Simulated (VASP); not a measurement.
# CoSi (Fm-3m) in VASP: further runs

The runs below take CoSi through single point, relaxation of cell and atoms, with PBE.

Program: VASP 6.6.1. These are calculated values, not measurements. Logs are shortened: lines on timing, memory, paths and dates and some standing lists are left out, and cuts for length are marked.

## Step 1: The cell of the first run

Symmetry: Fm-3m, No. 225, cubic system. Conventional cell: a = 4.662 Å, b = 4.662 Å, c = 4.662 Å, α = 90.00°, β = 90.00°, γ = 90.00°. Within 3.1 Å of Co (site symmetry m-3m) lie 6 Si at 2.33 Å. Within 3.1 Å of Si (site symmetry m-3m) lie 6 Co at 2.33 Å.

## Step 2: Single point, PBE

File INCAR:

```
ALGO     = Normal         # electronic algorithm
EDIFF    = 1E-6           # SCF threshold, eV
ENCUT    = 520            # plane-wave cutoff, eV
GGA      = PE             # functional
ISIF     = 2              # what is computed and relaxed
ISMEAR   = 0              # smearing method
LASPH    = True           # aspherical terms in the spheres
LCHARG   = True           # write CHGCAR
LELF     = True           # ELF
LREAL    = False          # projectors in reciprocal space
LVHAR    = True         
LWAVE    = False          # write WAVECAR
NBANDS   = 14             # bands
NELM     = 60             # most SCF steps
PREC     = Accurate       # precision mode
SIGMA    = 0.1            # smearing width, eV
```

File KPOINTS:

```
k-points
0
Gamma
  20 20 20
```

File POSCAR:

```
CoSi
1.0
    0.0000000000      2.3312160910      2.3312160910
    2.3312160910      0.0000000000      2.3312160910
    2.3312160910      2.3312160910      0.0000000000
Co Si
1 1
Direct
    0.0000000000      0.0000000000      0.0000000000
    0.5000000000      0.5000000000      0.5000000000
```

Potentials or basis: VASP PAW PBE potentials, release 64 (Co, Si).

The run is started by

```console
$ cat potpaw_PBE.64/Co/POTCAR potpaw_PBE.64/Si/POTCAR > POTCAR
$ mpirun -np 1 vasp_std > vasp.out
```

OUTCAR:

```text
EDIFF = 1E-6
   ENCUT = 520
   GGA = PE
   ISIF = 2
   ISMEAR = 0
   LASPH = True
   LREAL = False
   NELM = 60
   PREC = Accurate

 ion  position               nearest neighbor table
   1  0.000  0.000  0.000-   2 2.33   2 2.33   2 2.33   2 2.33   2 2.33   2 2.33
   2  0.500  0.500  0.500-   1 2.33   1 2.33   1 2.33   1 2.33   1 2.33   1 2.33

  LATTYP: Found a face centered cubic cell.
 ALAT       =     4.6624321820

  Lattice vectors:

 A1 = (   0.0000000000,   2.3312160910,   2.3312160910)
 A2 = (   2.3312160910,   0.0000000000,   2.3312160910)
 A3 = (   2.3312160910,   2.3312160910,   0.0000000000)

Analysis of symmetry for initial positions (statically):
=====================================================================
 Subroutine PRICEL returns:
 Original cell was already a primitive cell.

 Routine SETGRP: Setting up the symmetry group for a
 face centered cubic supercell.

 Subroutine GETGRP returns: Found 48 space group operations
 (whereof 48 operations were pure point group operations)
 out of a pool of 48 trial point group operations.

The static configuration has the point symmetry O_h .

Analysis of symmetry for dynamics (positions and initial velocities):
=====================================================================
 Subroutine PRICEL returns:
 Original cell was already a primitive cell.

 Routine SETGRP: Setting up the symmetry group for a
 face centered cubic supercell.

 Subroutine GETGRP returns: Found 48 space group operations
 (whereof 48 operations were pure point group operations)
 out of a pool of 48 trial point group operations.

The dynamic configuration has the point symmetry O_h .

 Subroutine INISYM returns: Found 48 space group operations
 (whereof 48 operations are pure point group operations),
 and found     1 'primitive' translations

----------------------------------------------------------------------------------------

                                     Primitive cell

  volume of cell :      25.3383

  direct lattice vectors                    reciprocal lattice vectors
     0.000000000  2.331216091  2.331216091    -0.214480332  0.214480332  0.214480332
     2.331216091  0.000000000  2.331216091     0.214480332 -0.214480332  0.214480332
     2.331216091  2.331216091  0.000000000     0.214480332  0.214480332 -0.214480332

  length of vectors
     3.296837413  3.296837413  3.296837413     0.371490831  0.371490831  0.371490831

  position of ions in fractional coordinates (direct lattice)
     0.000000000  0.000000000  0.000000000
     0.500000000  0.500000000  0.500000000

  ion indices of the primitive-cell ions
   primitive index   ion index
                 1           1
                 2           2

----------------------------------------------------------------------------------------

 KPOINTS: k-points

Automatic generation of k-mesh.
 Grid dimensions read from file:
 generate k-points for:   20   20   20

 Generating k-lattice:

  Cartesian coordinates                     Fractional coordinates (reciprocal lattice)
    -0.010724017  0.010724017  0.010724017     0.050000000  0.000000000  0.000000000
     0.010724017 -0.010724017  0.010724017     0.000000000  0.050000000  0.000000000
     0.010724017  0.010724017 -0.010724017     0.000000000  0.000000000  0.050000000

  Length of vectors
     0.018574542  0.018574542  0.018574542

  Shift w.r.t. Gamma in fractional coordinates (k-lattice)
     0.000000000  0.000000000  0.000000000

 Subroutine IBZKPT returns following result:
 ===========================================

 Found    256 irreducible k-points:

 Following reciprocal coordinates:
            Coordinates               Weight
  0.000000  0.000000  0.000000      1.000000
  0.050000  0.000000  0.000000      8.000000
  0.100000  0.000000  0.000000      8.000000
  0.150000  0.000000  0.000000      8.000000
  0.200000  0.000000  0.000000      8.000000
  0.250000  0.000000  0.000000      8.000000
[... 16 lines left out ...]
 -0.400000  0.050000  0.000000     24.000000
 -0.350000  0.050000  0.000000     24.000000
 [... further k-points ...]
   k-points           NKPTS =    256   k-points in BZ     NKDIM =    256   number of bands    NBANDS=     14
   number of dos      NEDOS =    301   number of ions     NIONS =      2
   total plane-waves  NPLWV =  21952
   dimension x,y,z NGX =    28 NGY =   28 NGZ =   28
   dimension x,y,z NGXF=    56 NGYF=   56 NGZF=   56
   ions per type =               1   1
   NGX,Y,Z   is equivalent  to a cutoff of  14.12, 14.12, 14.12 a.u.
   NGXF,Y,Z  is equivalent  to a cutoff of  28.24, 28.24, 28.24 a.u.
 SYSTEM =  unknown system
   PREC   = accura    normal or accurate (medium, high low for compatibility)
   ISTART =      0    job   : 0-new  1-cont  2-samecut
   ICHARG =      2    charge: 1-file 2-atom 10-const
   ISPIN  =      1    spin polarized calculation?
   LNONCOLLINEAR =      F non collinear calculations
   LSORBIT =      F    spin-orbit coupling
   LASPH  =      T    aspherical Exc in radial PAW
   ENCUT  =  520.0 eV  38.22 Ry    6.18 a.u.   6.13  6.13  6.13*2*pi/ulx,y,z
   NELM   =     60;   NELMIN=  2; NELMDL= -5     # of ELM steps
   EDIFF  = 0.1E-05   stopping-criterion for ELM
   LREAL  =      F    real-space projection
   EDIFFG = 0.1E-04   stopping-criterion for IOM
   NSW    =      0    number of steps for IOM
   IBRION =     -1    ionic relax: 0-MD 1-quasi-New 2-CG
   NFREE  =      0    steps in history (QN), initial steepest desc. (CG)
   ISIF   =      2    stress and relaxation
   ISYM   =      2    0-nonsym 1-usesym 2-fastsym
   POTIM  = 0.5000    time-step for ionic-motion
   TEBEG  =    0.0;   TEEND  =   0.0 temperature during run
   PSTRESS=    0.0 pullay stress
   NELECT =      13.0000    total number of electrons
   NUPDOWN=      -1.0000    fix difference up-down
   EMIN   =  10.00;   EMAX   =-10.00  energy-range for DOS
   EFERMI =   0.00;   METHOD = LEGACY
   ISMEAR =     0;   SIGMA  =   0.10  broadening in eV -4-tet -1-fermi 0-gaus
   EFERMI_NEDOS =   21; number of points for ismear=-14 and -15
   IALGO  =     38    algorithm
   IMIX   =      4    mixing-type and parameters
     AMIX     =   0.40;   BMIX     =  1.00
     AMIX_MAG =   1.60;   BMIX_MAG =  1.00
  volume/ion in A,a.u.               =      12.67        85.50
  Fermi-wavevector in a.u.,A,eV,Ry     =   1.310580  2.476636 23.369625  1.717619
  Thomas-Fermi vector in A             =   2.441100
   LORBIT       =      0    0 simple, 1 ext, 2 COOP (PROOUT), +10 PAW based schemes
   GGA     = PE    functional components
   LHFCALC =     F    Hartree Fock is set to
   AEXX    =    0.0000 exact exchange contribution
   IVDW    =     0    specifies the selected vdW correction
   LEPSILON=     F    determine dielectric tensor
   LRPA    =     F    only Hartree local field effects (RPA)
 non-spin polarized calculation
 Gauss-broadening in eV      SIGMA  =   0.10
  energy-cutoff  :      520.00
  volume of cell :       25.34
 maximum number of plane-waves:       701
 NGX is ok and might be reduce to    28
   NGX = 13   NGY = 13   NGZ = 13

 number of electron      12.9999997 magnetization

 Free energy of the ion-electron system (eV)
  ---------------------------------------------------
  ext. energy  EPLUGINS =         0.00000000
  ---------------------------------------------------
  free energy    TOTEN  =       -12.28615943 eV

  energy without entropy =      -12.27905070  energy(sigma->0) =      -12.28260506

 E-fermi :   9.8117     XC(G=0): -12.0332

 val. band max:        9.8073062625   @ k =   0.4500   0.2500   0.0000
 cond. band min:       9.8156390779   @ k =  -0.2500   0.4500   0.2000
 fundamental gap:      0.0083328154
 Fermi energy:         9.8117208610

 k-point     1 :       0.0000    0.0000    0.0000
  band No.  band energies     occupation
      1      -2.3578      2.00000
      2       7.9172      2.00000
      3       7.9172      2.00000
      4       7.9172      2.00000
      5       8.0033      2.00000
      6       8.0033      2.00000
      7      14.2036      0.00000
      8      14.2036      0.00000
      9      14.2036      0.00000
     10      20.5562      0.00000
     11      20.5562      0.00000
     12      20.5562      0.00000
     13      21.8081      0.00000
     14      23.5703      0.00000

 k-point     2 :       0.0500    0.0000    0.0000
  band No.  band energies     occupation
      1      -2.3069      2.00000
      2       7.8793      2.00000
      3       7.9201      2.00000
      4       7.9201      2.00000
      5       7.9873      2.00000
      6       7.9873      2.00000
      7      13.9638      0.00000
      8      14.2423      0.00000
      9      14.2423      0.00000
     10      20.1615      0.00000
     11      20.5903      0.00000
     12      20.5903      0.00000
     13      22.3647      0.00000
     14      23.7366      0.00000

 k-point     3 :       0.1000    0.0000    0.0000
  band No.  band energies     occupation
      1      -2.1544      2.00000
      2       7.7613      2.00000
      3       7.8513      2.00000
      4       7.8513      2.00000
      5       8.0217      2.00000
      6       8.0217      2.00000
      7      13.3364      0.00000
      8      14.3523      0.00000
      9      14.3523      0.00000
     10      19.5785      0.00000
     11      20.6599      0.00000
     12      20.6599      0.00000
     13      23.2023      0.00000
     14      23.4012      0.00000

 k-point     4 :       0.1500    0.0000    0.0000
  band No.  band energies     occupation
      1      -1.9017      2.00000
      2       7.5476      2.00000
      3       7.7142      2.00000
      4       7.7142      2.00000
      5       8.1148      2.00000
      6       8.1148      2.00000
      7      12.5120      0.00000
      8      14.5177      0.00000
      9      14.5177      0.00000
     10      19.0307      0.00000
     11      20.6186      0.00000
     12      20.6186      0.00000
     13      22.7356      0.00000
     14      22.7356      0.00000

 k-point     5 :       0.2000    0.0000    0.0000
  band No.  band energies     occupation
      1      -1.5511      2.00000
      2       7.2105      2.00000
      3       7.5481      2.00000
      4       7.5481      2.00000
      5       8.2408      2.00000
      6       8.2408      2.00000
      7      11.6670      0.00000
      8      14.7205      0.00000
      9      14.7205      0.00000
     10      18.5166      0.00000
     11      20.2253      0.00000
[... 276 lines left out ...]
 k-point    22 :      -0.4500    0.0500    0.0000
  band No.  band energies     occupation
      1       1.6211      2.00000
      2       3.4433      2.00000
      3       6.8652      2.00000
      4       6.8964      2.00000
      5       8.8988      2.00000
      6       8.9274      2.00000
      7       9.6003      1.99721
      8      15.1292      0.00000
      9      15.9636      0.00000
     10      16.7377      0.00000
     11      17.1115      0.00000
     12      17.8128      0.00000
     13      24.3845      0.00000
     14      25.4741      0.00000

 k-point    23 :      -0.4000    0.0500    0.0000
  band No.  band energies     occupation
      1       0.9816      2.00000
      2       4.1775      2.00000
      3       6.9256      2.00000
      4       6.9363      2.00000
      5       8.8167      2.00000
      6       8.8805      2.00000
      7       9.6996      1.88730
      8      14.8247      0.00000
      9      16.3388      0.00000
     10      16.9333      0.00000
     11      16.9465      0.00000
     12      18.1572      0.00000
     13      24.4113      0.00000
     14      24.7770      0.00000

 k-point    24 :      -0.3500    0.0500    0.0000
  band No.  band energies     occupation
      1       0.2981      2.00000
      2       5.0144      2.00000
      3       7.0178      2.00000
      4       7.0255      2.00000
      5       8.6941      2.00000
      6       8.7830      2.00000
      7       9.9017      0.20310
      8      14.5748      0.00000
      9      16.2370      0.00000
     10      17.2389      0.00000
     11      17.3552      0.00000
     12      18.5889      0.00000
     13      23.9716      0.00000
     14      24.4436      0.00000

 [... further k-points ...]

------------------------ aborting loop because EDIFF is reached ----------------------------------------

  FORCE on cell =-STRESS in cart. coord.  units (eV):
  Direction    XX          YY          ZZ          XY          YZ          ZX
  --------------------------------------------------------------------------------------
  -------------------------------------------------------------------------------------
  Total       -0.0041284     -0.0041284     -0.0041284     -0.0000000      0.0000000      0.0000000
  in kB       -0.2610425     -0.2610425     -0.2610425     -0.0000000      0.0000000      0.0000000
  external PRESSURE =      -0.2610425 kB  Pullay stress =       0.0000000 kB

 VOLUME and BASIS-vectors are now :
 -----------------------------------------------------------------------------
  energy-cutoff  :      520.00
  volume of cell :       25.34
      direct lattice vectors                 reciprocal lattice vectors
     0.000000000  2.331216091  2.331216091    -0.214480332  0.214480332  0.214480332
     2.331216091  0.000000000  2.331216091     0.214480332 -0.214480332  0.214480332
     2.331216091  2.331216091  0.000000000     0.214480332  0.214480332 -0.214480332

 POSITION                                       TOTAL-FORCE (eV/Angst)
 -----------------------------------------------------------------------------------
      0.00000      0.00000      0.00000         0.000000      0.000000     -0.000000
      2.33122      2.33122      2.33122         0.000000      0.000000      0.000000
 -----------------------------------------------------------------------------------
    total drift:                               -0.000000      0.000000      0.000000

  FREE ENERGIE OF THE ION-ELECTRON SYSTEM (eV)
  ---------------------------------------------------
  free  energy   TOTEN  =       -12.2861594310 eV

  energy  without entropy=      -12.2790506974  energy(sigma->0) =      -12.28260506
```

Wall time 88 s (1 thread of Intel Xeon Platinum 8375C at 2.90GHz (Ice Lake), shared host); peak memory 0.23 GiB.

Results:

```
Free energy            : -12.2862 eV
Pressure               : 0.0 GPa
Band gap on the k mesh : zero (an odd number of electrons rules out a gap without spin polarisation)
```

Levels at points of the mesh, in eV from the Fermi level:
```
           k point  band 3  band 4  band 5  band 6  band 7  band 8  band 9  band 10
(0.00, 0.00, 0.00)   -1.89   -1.89   -1.81   -1.81    4.39    4.39    4.39    10.74
(0.50, 0.00, 0.00)   -2.93   -2.93   -0.89   -0.89   -0.22    6.55    6.55     6.79
(0.50, 0.50, 0.00)   -3.04   -1.36   -0.65   -0.65    0.05    0.05    0.26     4.84
```

Caveat: the run has no spin polarisation.

(Continued in part 2 of 2.)
